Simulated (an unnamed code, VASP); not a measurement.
**Al3SiNO in VASP and in the unnamed code**

```
Al Si N O
1.0
     4.87136    0.00000    0.00000
     0.00000    3.94438    0.00000
    -2.36582    0.00000    4.35022
Al Si N O
3 1 1 1
Direct
  0.16771 0.00000 0.83729
  0.83229 0.00000 0.16271
  0.50000 0.50000 0.00000
  0.00000 0.50000 0.00000
  0.00000 0.50000 0.50000
  0.50000 0.00000 0.50000
```

Change from the starting cell: species swapped into the LaAlCuNi3 type (P2/m, No. 10).

Alike in both runs: task single point; functional PBE; k mesh 4 × 4 × 4; occupations gaussian, width 0.1 eV; no spin polarisation.

|  | VASP | unnamed code |
| --- | --- | --- |
| version | VASP 6.6.1 | unnamed code |
| potentials or method | VASP PAW PBE potentials, release 64 (Al, Si, N, O) | scalar-relativistic, plane waves, PAW |
| plane-wave cutoff (eV) | 520 | 420 |
| valence electrons in the cell | 24 | 24 |

The unnamed code gave:

```
gap on the k mesh at the Fermi level (eV)                     : none
pressure (GPa)                                                : 0.5
traceless stress, the component that is largest in VASP (GPa) : -22.76
rms of the force components (eV/Å)                            : 0.774
```

Task: Which values does VASP return?

Result: gap on the k mesh at the Fermi level (eV): none; pressure (GPa): 0.4; traceless stress, the component that is largest in VASP (GPa): -22.70; rms of the force components (eV/Å): 0.773.

Atom by atom the forces differ by 0.002 eV/Å (rms over components). A gap of «none» marks a metal or a gap that the smearing closes.

The k mesh is coarse, so the values compare programs but aren't converged.

Run times:

- unnamed code: 2.7 s of wall time on 1 thread of an Arm Neoverse V2, started by `dft run input.yaml --threads 1 --pin off --max-ram 2560MiB --backend cpu --events-out ev --progress --plain --runs-dir out`.

Each run was timed once on a shared host, so it is rough. A run may also have computed things that aren't shown. The unnamed code was a development build. These times show the scale of the cost.
